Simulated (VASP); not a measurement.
# MgGe2N3 (P-62m) in VASP: single point with PBE

Aim: the single point of MgGe2N3 with PBE.

All numbers are computed with VASP 6.6.1; they aren't measurements. Logs are shortened: lines on timing, memory, paths and dates and some standing lists are left out, and cuts for length are marked.

**1. The cell of the first run**

The structure is hexagonal, space group P-62m (No. 189). The conventional cell has a = 5.646 Å, b = 5.646 Å, c = 3.775 Å, α = 90.00°, β = 90.00°, γ = 120.00°. Within 2.7 Å of Mg (site symmetry -62m) lie 3 N at 2.00 Å. Ge (site symmetry -6) has 3 N at 1.82 Å within 2.4 Å. N (site symmetry m2m) has 2 Ge at 1.82 Å and 1 Mg at 2.00 Å within 2.4 Å.

The cell was generated, and may not be a known phase.

**2. Single point, PBE**

INCAR

```
SYSTEM = MgGe2N3
  PREC = Accurate
  ENCUT = 600
  EDIFF = 1E-6
  ISMEAR = 0
  SIGMA = 0.2
  LREAL = .FALSE.
  LASPH = .TRUE.
  NELM = 120
  ALGO = Normal
  ISIF = 2
  LWAVE = .FALSE.
  LCHARG = .FALSE.
  GGA = PE
  NBANDS = 32
  GGA_COMPAT = .FALSE.
```

KPOINTS

```
Automatic mesh
0
G
  4 4 4
  0 0 0
```

POSCAR

```
MgGe2N3
1.0
    5.6460843557      0.0000000031      0.0000000000
   -2.8230421805      4.8896524823      0.0000000000
    0.0000000000      0.0000000000      3.7752875548
Mg Ge N
1 2 3
Direct
    0.0000000000      0.0000000000      0.0000000000
    0.3333333333      0.6666666667      0.0000000000
    0.6666666667      0.3333333333      0.0000000000
    0.3550149105      0.0000000000      0.0000000000
    0.0000000000      0.3550149105      0.0000000000
    0.6449850895      0.6449850895      0.0000000000
```

Potentials or basis: VASP PAW PBE potentials, release 64 (Mg, Ge_d, N).

On the command line:

```bash
cat potpaw_PBE.64/Mg/POTCAR potpaw_PBE.64/Ge_d/POTCAR potpaw_PBE.64/N/POTCAR > POTCAR
mpirun -np 1 vasp_std > vasp.out
```

OUTCAR:

```text
SYSTEM = MgGe2N3
   PREC = Accurate
   ENCUT = 600
   EDIFF = 1E-6
   ISMEAR = 0
   LREAL = .FALSE.
   LASPH = .TRUE.
   NELM = 120
   ISIF = 2
   GGA = PE

 ion  position               nearest neighbor table
   1  0.000  0.000  0.000-   5 2.00   6 2.00   4 2.00   3 3.26   2 3.26   2 3.26   3 3.26   3 3.26
                             2 3.26
   2  0.333  0.667  0.000-   4 1.82   5 1.82   6 1.82   1 3.26   1 3.26   1 3.26
   3  0.667  0.333  0.000-   5 1.82   4 1.82   6 1.82   1 3.26   1 3.26   1 3.26
   4  0.355  0.000  0.000-   2 1.82   3 1.82   1 2.00
   5  0.000  0.355  0.000-   3 1.82   2 1.82   1 2.00
   6  0.645  0.645  0.000-   3 1.82   2 1.82   1 2.00

  LATTYP: Found a hexagonal cell.
 ALAT       =     5.6460843557
 C/A-ratio  =     0.6686558891

  Lattice vectors:

 A1 = (   5.6460843557,   0.0000000031,   0.0000000000)
 A2 = (  -2.8230421805,   4.8896524823,   0.0000000000)
 A3 = (   0.0000000000,   0.0000000000,   3.7752875548)

Analysis of symmetry for initial positions (statically):
=====================================================================
 Subroutine PRICEL returns:
 Original cell was already a primitive cell.

 Routine SETGRP: Setting up the symmetry group for a
 hexagonal supercell.

 Subroutine GETGRP returns: Found 12 space group operations
 (whereof 12 operations were pure point group operations)
 out of a pool of 24 trial point group operations.

The static configuration has the point symmetry D_3h.

Analysis of symmetry for dynamics (positions and initial velocities):
=====================================================================
 Subroutine PRICEL returns:
 Original cell was already a primitive cell.

 Routine SETGRP: Setting up the symmetry group for a
 hexagonal supercell.

 Subroutine GETGRP returns: Found 12 space group operations
 (whereof 12 operations were pure point group operations)
 out of a pool of 24 trial point group operations.

The dynamic configuration has the point symmetry D_3h.

 Subroutine INISYM returns: Found 12 space group operations
 (whereof 12 operations are pure point group operations),
 and found     1 'primitive' translations

----------------------------------------------------------------------------------------

                                     Primitive cell

  volume of cell :     104.2258

  direct lattice vectors                    reciprocal lattice vectors
     5.646084356  0.000000003  0.000000000     0.177113896  0.102256756  0.000000000
    -2.823042180  4.889652482  0.000000000    -0.000000000  0.204513512  0.000000000
     0.000000000  0.000000000  3.775287555     0.000000000  0.000000000  0.264880485

  length of vectors
     5.646084356  5.646084356  3.775287555     0.204513512  0.204513512  0.264880485

  position of ions in fractional coordinates (direct lattice)
     0.000000000  0.000000000  0.000000000
     0.333333333  0.666666667  0.000000000
     0.666666667  0.333333333  0.000000000
     0.355014911  0.000000000  0.000000000
     0.000000000  0.355014911  0.000000000
     0.644985089  0.644985089  0.000000000

  ion indices of the primitive-cell ions
   primitive index   ion index
                 1           1
                 2           2
                 3           3
                 4           4
                 5           5
                 6           6

----------------------------------------------------------------------------------------

 KPOINTS: Automatic mesh

Automatic generation of k-mesh.
 Grid dimensions read from file:
 generate k-points for:    4    4    4

 Generating k-lattice:

  Cartesian coordinates                     Fractional coordinates (reciprocal lattice)
     0.044278474  0.025564189  0.000000000     0.250000000  0.000000000  0.000000000
    -0.000000000  0.051128378  0.000000000     0.000000000  0.250000000  0.000000000
     0.000000000  0.000000000  0.066220121     0.000000000  0.000000000  0.250000000

  Length of vectors
     0.051128378  0.051128378  0.066220121

  Shift w.r.t. Gamma in fractional coordinates (k-lattice)
     0.000000000  0.000000000  0.000000000

 Subroutine IBZKPT returns following result:
 ===========================================

 Found     12 irreducible k-points:

 Following reciprocal coordinates:
            Coordinates               Weight
  0.000000  0.000000  0.000000      1.000000
  0.250000  0.000000  0.000000      6.000000
  0.500000  0.000000  0.000000      3.000000
  0.250000  0.250000  0.000000      6.000000
  0.000000  0.000000  0.250000      2.000000
  0.250000  0.000000  0.250000     12.000000
  0.500000  0.000000  0.250000      6.000000
  0.250000  0.250000  0.250000     12.000000
  0.000000  0.000000  0.500000      1.000000
  0.250000  0.000000  0.500000      6.000000
  0.500000  0.000000  0.500000      3.000000
  0.250000  0.250000  0.500000      6.000000
   k-points           NKPTS =     12   k-points in BZ     NKDIM =     12   number of bands    NBANDS=     32
   number of dos      NEDOS =    301   number of ions     NIONS =      6
   total plane-waves  NPLWV =  69120
   dimension x,y,z NGX =    48 NGY =   48 NGZ =   30
   dimension x,y,z NGXF=    96 NGYF=   96 NGZF=   60
   ions per type =               1   2   3
   NGX,Y,Z   is equivalent  to a cutoff of  14.13, 14.13, 13.21 a.u.
   NGXF,Y,Z  is equivalent  to a cutoff of  28.27, 28.27, 26.42 a.u.
 SYSTEM =  MgGe2N3
   PREC   = accura    normal or accurate (medium, high low for compatibility)
   ISTART =      0    job   : 0-new  1-cont  2-samecut
   ICHARG =      2    charge: 1-file 2-atom 10-const
   ISPIN  =      1    spin polarized calculation?
   LNONCOLLINEAR =      F non collinear calculations
   LSORBIT =      F    spin-orbit coupling
   LASPH  =      T    aspherical Exc in radial PAW
   ENCUT  =  600.0 eV  44.10 Ry    6.64 a.u.  11.28 11.28  7.54*2*pi/ulx,y,z
   NELM   =    120;   NELMIN=  2; NELMDL= -5     # of ELM steps
   EDIFF  = 0.1E-05   stopping-criterion for ELM
   LREAL  =      F    real-space projection
[... 7 lines left out ...]
   TEBEG  =    0.0;   TEEND  =   0.0 temperature during run
   PSTRESS=    0.0 pullay stress
   NELECT =      45.0000    total number of electrons
   NUPDOWN=      -1.0000    fix difference up-down
   EMIN   =  10.00;   EMAX   =-10.00  energy-range for DOS
   EFERMI =   0.00;   METHOD = LEGACY
   ISMEAR =     0;   SIGMA  =   0.20  broadening in eV -4-tet -1-fermi 0-gaus
   EFERMI_NEDOS =   21; number of points for ismear=-14 and -15
   IALGO  =     38    algorithm
   IMIX   =      4    mixing-type and parameters
     AMIX     =   0.40;   BMIX     =  1.00
     AMIX_MAG =   1.60;   BMIX_MAG =  1.00
  volume/ion in A,a.u.               =      17.37       117.23
  Fermi-wavevector in a.u.,A,eV,Ry     =   1.237335  2.338224 20.830482  1.530997
  Thomas-Fermi vector in A             =   2.371906
   LORBIT       =      0    0 simple, 1 ext, 2 COOP (PROOUT), +10 PAW based schemes
   GGA     = PE    functional components
   LHFCALC =     F    Hartree Fock is set to
   AEXX    =    0.0000 exact exchange contribution
   IVDW    =     0    specifies the selected vdW correction
   LEPSILON=     F    determine dielectric tensor
   LRPA    =     F    only Hartree local field effects (RPA)
 non-spin polarized calculation
 Gauss-broadening in eV      SIGMA  =   0.20
  energy-cutoff  :      600.00
  volume of cell :      104.23
 maximum number of plane-waves:      3519
 NGX is ok and might be reduce to    48

 number of electron      44.9999994 magnetization

 Free energy of the ion-electron system (eV)
  ---------------------------------------------------
  ext. energy  EPLUGINS =         0.00000000
  ---------------------------------------------------
  free energy    TOTEN  =       -34.81965857 eV

  energy without entropy =      -34.77026712  energy(sigma->0) =      -34.79496285

 E-fermi :   4.2597     XC(G=0):  -9.0054

 val. band max:        4.1699940124   @ k =   0.2500   0.2500   0.0000
 cond. band min:       4.2941335119   @ k =   0.2500   0.0000   0.2500
 fundamental gap:      0.1241394995
 Fermi energy:         4.2596664247

 k-point     1 :       0.0000    0.0000    0.0000
  band No.  band energies     occupation
      1     -22.1759      2.00000
      2     -22.1097      2.00000
      3     -22.0591      2.00000
      4     -22.0591      2.00000
      5     -22.0150      2.00000
      6     -22.0150      2.00000
[... 24 lines left out ...]
     31      10.1721      0.00000
     32      10.1721      0.00000

 k-point     2 :       0.2500    0.0000    0.0000
  band No.  band energies     occupation
      1     -22.1704      2.00000
      2     -22.1254      2.00000
      3     -22.0640      2.00000
      4     -22.0452      2.00000
      5     -22.0155      2.00000
      6     -22.0134      2.00000
[... 24 lines left out ...]
     31      10.0249      0.00000
     32      11.3352      0.00000

 k-point     3 :       0.5000    0.0000    0.0000
  band No.  band energies     occupation
      1     -22.1603      2.00000
      2     -22.1425      2.00000
      3     -22.0683      2.00000
      4     -22.0334      2.00000
      5     -22.0160      2.00000
      6     -22.0113      2.00000
[... 24 lines left out ...]
     31      10.6408      0.00000
     32      11.5007      0.00000

 k-point     4 :       0.2500    0.2500    0.0000
  band No.  band energies     occupation
      1     -22.1606      2.00000
      2     -22.1418      2.00000
      3     -22.0710      2.00000
      4     -22.0271      2.00000
      5     -22.0163      2.00000
      6     -22.0105      2.00000
[... 234 lines left out ...]
     31      10.2914      0.00000
     32      11.2842      0.00000

 k-point    11 :       0.5000    0.0000    0.5000
  band No.  band energies     occupation
      1     -22.1542      2.00000
      2     -22.1364      2.00000
      3     -22.0677      2.00000
      4     -22.0320      2.00000
      5     -22.0187      2.00000
      6     -22.0138      2.00000
[... 24 lines left out ...]
     31      10.9212      0.00000
     32      11.2711      0.00000

 k-point    12 :       0.2500    0.2500    0.5000
  band No.  band energies     occupation
      1     -22.1546      2.00000
      2     -22.1357      2.00000
      3     -22.0704      2.00000
      4     -22.0258      2.00000
      5     -22.0190      2.00000
      6     -22.0129      2.00000
[... 24 lines left out ...]
     31      10.4829      0.00000
     32      10.9013      0.00000

------------------------ aborting loop because EDIFF is reached ----------------------------------------

  FORCE on cell =-STRESS in cart. coord.  units (eV):
  Direction    XX          YY          ZZ          XY          YZ          ZX
  --------------------------------------------------------------------------------------
  -------------------------------------------------------------------------------------
  Total        0.0172350      0.0172350     -0.1566060      0.0000000      0.0000000      0.0000000
  in kB        0.2649395      0.2649395     -2.4073738      0.0000000      0.0000000      0.0000000
  external PRESSURE =      -0.6258316 kB  Pullay stress =       0.0000000 kB

 VOLUME and BASIS-vectors are now :
 -----------------------------------------------------------------------------
  energy-cutoff  :      600.00
  volume of cell :      104.23
      direct lattice vectors                 reciprocal lattice vectors
     5.646084356  0.000000003  0.000000000     0.177113896  0.102256756  0.000000000
    -2.823042180  4.889652482  0.000000000    -0.000000000  0.204513512  0.000000000
     0.000000000  0.000000000  3.775287555     0.000000000  0.000000000  0.264880485

 POSITION                                       TOTAL-FORCE (eV/Angst)
 -----------------------------------------------------------------------------------
      0.00000      0.00000      0.00000        -0.000000     -0.000000      0.000000
     -0.00000      3.25977      0.00000         0.000000     -0.000000      0.000000
      2.82304      1.62988      0.00000        -0.000000     -0.000000      0.000000
      2.00444      0.00000      0.00000        -0.002072     -0.000000     -0.000000
     -1.00222      1.73590      0.00000         0.001036     -0.001795      0.000000
      1.82082      3.15375      0.00000         0.001036      0.001795     -0.000000
 -----------------------------------------------------------------------------------
    total drift:                               -0.000002     -0.000004      0.000000

  FREE ENERGIE OF THE ION-ELECTRON SYSTEM (eV)
  ---------------------------------------------------
  free  energy   TOTEN  =       -34.8196585747 eV

  energy  without entropy=      -34.7702671200  energy(sigma->0) =      -34.79496285
```

Wall time 60 s (1 thread of Intel Xeon 8481C, shared host); peak memory 0.27 GiB.

What came out:

```
Free energy            : -34.8197 eV
Pressure               : -0.1 GPa
Band gap on the k mesh : zero (an odd number of electrons rules out a gap without spin polarisation)
```

Forces on the atoms (eV/Å):
```
Mg   0.000  0.000  0.000
Ge   0.000  0.000  0.000
Ge   0.000  0.000  0.000
N   -0.002  0.000  0.000
N    0.001 -0.002  0.000
N    0.001  0.002  0.000
```

Stress tensor (GPa, compression positive):
```
 0.03  0.00  0.00
 0.00  0.03  0.00
 0.00  0.00 -0.24
```

Levels at points of the mesh, in eV from the Fermi level:
```
           k point  band 20  band 21  band 22  band 23  band 24  band 25  band 26  band 27
(0.00, 0.00, 0.00)    -3.99    -2.74    -2.74    -1.85     1.91     2.83     2.92     4.78
(0.50, 0.00, 0.00)    -4.12    -3.58    -2.86     0.20     0.79     1.36     2.78     3.90
(0.00, 0.00, 0.50)    -3.91    -3.55    -3.55    -1.17     0.05     1.66     2.90     4.16
(0.50, 0.00, 0.50)    -4.85    -4.41    -3.84    -0.20     1.29     1.75     1.96     2.22
```

Caveat: the k points lie up to 0.42 Å⁻¹ apart, too coarse for converged energies and pressures of a metal; an odd number of electrons without spin polarisation forces a metal; a magnetic or distorted state may lie lower.

The gap in the log of VASP goes by the Fermi energy; the results here count the filled bands.